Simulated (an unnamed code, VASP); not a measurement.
# One calculation of VSbS, two programs

```
CELL_PARAMETERS angstrom
4.47276 0.00000 0.00000
-2.23638 3.87352 0.00000
0.00000 0.00000 3.89333
ATOMIC_POSITIONS crystal
V 0.66667 0.33333 0.50000
Sb 0.33333 0.66667 0.00000
S 0.00000 0.00000 0.50000
```

Change from the starting cell: species swapped into the ErCuGe type (P-6m2, No. 187).

Alike in both runs: task relaxation of cell and atoms; functional PBE; k mesh 6 × 6 × 4; occupations gaussian, width 0.1 eV; collinear spin.

|  | VASP | unnamed code |
| --- | --- | --- |
| version | VASP 6.6.1 | unnamed code |
| potentials or method | VASP PAW PBE potentials, release 64 (V_sv, Sb, S), cutoff 600 eV | scalar-relativistic, plane waves, PAW |
| valence electrons in the cell | 24 | 34 |

```csv
,VASP,unnamed code,unnamed code less VASP
"gap on the k mesh at the Fermi level, each at its own relaxed structure (eV)",none,none,-
net moment per atom (μB),0.00,0.12,+0.124
size of the moment on the site where the two differ most (μB),0.00,0.39,+0.391
relaxed volume (Å³/atom),17.73,17.84,+0.116
relaxed cell length with the largest relative difference (Å),3.486,3.513,+0.0268
```

The net moments are unlike, so the other rows may belong to different states. Site moments also hang on the region over which each program counts them. A gap of «none» marks a metal or a gap that the smearing closes. VASP's potentials hold 24 valence electrons a cell and the unnamed code's 34, so a difference there can come from the potentials and not from the codes.

The k mesh is coarse, so the values compare programs but aren't converged. Neither program's run includes spin-orbit coupling. Noted on VASP's run: the volume moved by over 15 %.

How long it took:

|  | VASP | unnamed code |
| --- | --- | --- |
| wall time | not given | 124 s |
| run on | 1 core | 1 thread |
| processor | Intel Xeon 6975P-C (Granite Rapids) | Arm Neoverse N1 |
| launch command | `mpirun -np 1 vasp_std > vasp.out` | `dft run input.yaml --threads 1 --pin off --max-ram 2560MiB --backend cpu --events-out ev --progress --plain --runs-dir out` |

Each time is that of a single run on a shared host, so it is rough. The unnamed code's time covers its whole relaxation, of 6 steps. The unnamed code was a development build. These times show the scale of the cost.
